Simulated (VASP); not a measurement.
Set up this calculation in VASP 6.6.1, as the native input.

* Task: single point
* Functional: PBE
* Potentials or basis: VASP PAW PBE potentials, release 64 (Sb)
* Cutoff: 500 eV
* k mesh: 15 × 15 × 15
* Occupations: fermi-dirac, width 0.08 eV
* Spin: no spin polarisation
* Dipole correction: no
* Further INCAR settings: ALGO = Normal; EDIFF = 1e-06; NBANDS = 8

The structure of Sb lies in POSCAR:

```
Sb
1.0
    0.0000000000      2.2232298218      2.2232298218
    2.2232298218      0.0000000000      2.2232298218
    2.2232298218      2.2232298218      0.0000000000
Sb
1
Direct
    0.0000000000      0.0000000000      0.0000000000
```

This isn't the form of Sb at room conditions, which is rhombohedral.

One way to write it, as run:

INCAR

```
PREC     = Accurate       # precision mode
ENCUT    = 500            # plane-wave cutoff, eV
EDIFF    = 1E-6           # SCF threshold, eV
ISMEAR   = -1             # smearing method
SIGMA    = 0.08           # smearing width, eV
LREAL    = False          # projectors in reciprocal space
LASPH    = True           # aspherical terms in the spheres
NELM     = 120            # most SCF steps
ALGO     = Normal         # electronic algorithm
ISIF     = 2              # what is computed and relaxed
LWAVE    = False          # write WAVECAR
LCHARG   = True           # write CHGCAR
GGA      = PE             # functional
LELF     = True           # ELF
LVHAR    = True         
NBANDS   = 8              # bands
GGA_COMPAT= False
```

KPOINTS

```
regular mesh
0
Gamma
  15 15 15
```

Potentials or basis: VASP PAW PBE potentials, release 64 (Sb).

Run with:

```console
$ cat potpaw_PBE.64/Sb/POTCAR > POTCAR
$ mpirun -np 1 vasp_std > vasp.out
```

It gave:

* Pressure: 21.9 GPa
* Band gap on the k mesh: zero (an odd number of electrons rules out a gap without spin polarisation)

Caveat: the cell stands under pressure; spin-orbit coupling is left out, which moves the levels of the heavy elements; an odd number of electrons without spin polarisation forces a metal; a magnetic or distorted state may lie lower.

It took 9.8 s on 1 thread of Intel Xeon 8481C, with other jobs on the host, peak memory 0.14 GiB.
